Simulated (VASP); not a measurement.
**HfB2: single point with LDA**

Crystal: HfB2.

```
Hf B
1.0
     3.10563    0.00000    0.00000
    -1.55281    2.68955    0.00000
     0.00000    0.00000    3.41820
Hf B
1 2
Direct
  0.00000 0.00000 0.00000
  0.33333 0.66667 0.50000
  0.66667 0.33333 0.50000
```

```
Program             : VASP 6.6.1
Task                : single point
Functional          : LDA
Potentials or basis : VASP PAW LDA potentials, release 64 (Hf_pv, B)
Cutoff              : 500 eV
k mesh              : 9 × 9 × 6
Occupations         : gaussian, width 0.1 eV
Spin                : no spin polarisation
```

```yaml
Pressure: 0.6 GPa
Band_gap_on_the_k_mesh: zero (bands 8 and 9 overlap by 0.74 eV)
```

Stress tensor (GPa, compression positive):
```
0.35 0.00 0.00
0.00 0.35 0.00
0.00 0.00 1.05
```

Levels at points of the mesh, in eV from the Fermi level:
| k point | band 5 | band 6 | band 7 | band 8 | band 9 | band 10 | band 11 | band 12 |
| --- | --- | --- | --- | --- | --- | --- | --- | --- |
| (0.00, 0.00, 0.00) | -3.12 | -3.07 | -3.07 | -2.66 | 4.09 | 4.09 | 4.83 | 4.83 |
| (0.00, 0.00, 0.50) | -8.48 | -1.26 | -1.26 | 0.18 | 0.18 | 0.94 | 0.94 | 2.35 |

It used 9.7 s of CPU time on 1 thread of Intel(R) Xeon(R) Processor (Emerald Rapids), on a shared host.

Caveat: spin-orbit coupling is left out, which moves the levels of the heavy elements.
